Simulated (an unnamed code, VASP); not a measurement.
## One calculation of NbC, two programs

```
Nb C
1.0
     0.00000    2.25405    2.25405
     2.25405    0.00000    2.25405
     2.25405    2.25405    0.00000
Nb C
1 1
Cartesian
  0.0000 0.0000 0.0000
  2.2540 2.2540 2.2540
```

Alike in both runs: task relaxation of cell and atoms; functional LDA; k mesh 8 × 8 × 8; occupations gaussian, width 0.1 eV; no spin polarisation.

|  | VASP | unnamed code |
| --- | --- | --- |
| version | VASP 6.6.1 | unnamed code |
| potentials or method | VASP PAW LDA potentials, release 64 (Nb_sv, C), cutoff 600 eV | scalar-relativistic, plane waves, PAW |
| valence electrons in the cell | 17 | 17 |

VASP gave:

```
gap on the k mesh at the Fermi level, each at its own relaxed structure (eV) : none
relaxed volume (Å³/atom)                                                     : 10.85
relaxed cell length with the largest relative difference (Å)                 : 3.130
```

Task: Estimate the unnamed code's values.

Result: gap on the k mesh at the Fermi level, each at its own relaxed structure (eV): none; relaxed volume (Å³/atom): 10.85; relaxed cell length with the largest relative difference (Å): 3.131.

LDA's correlation is that of Perdew and Zunger in VASP and of Perdew and Wang (1992) in the unnamed code. A gap of «none» marks a metal or a gap that the smearing closes.

How long it took:

|  | VASP | unnamed code |
| --- | --- | --- |
| wall time | not given | 1.8 s |
| run on | 1 core | 2 threads |
| processor | Intel Xeon Platinum 8259CL (Skylake/Cascade Lake) | Intel Xeon 6975P-C (Granite Rapids) |
| launch command | `mpirun -np 1 vasp_std > vasp.out` | `dft run input.yaml --threads 2 --pin off --max-ram 5120MiB --backend cpu --events-out ev --progress --plain --runs-dir out` |

Each run was timed once on a shared host, so it is rough. The unnamed code's time covers its whole relaxation, of 5 steps. The unnamed code was a development build.
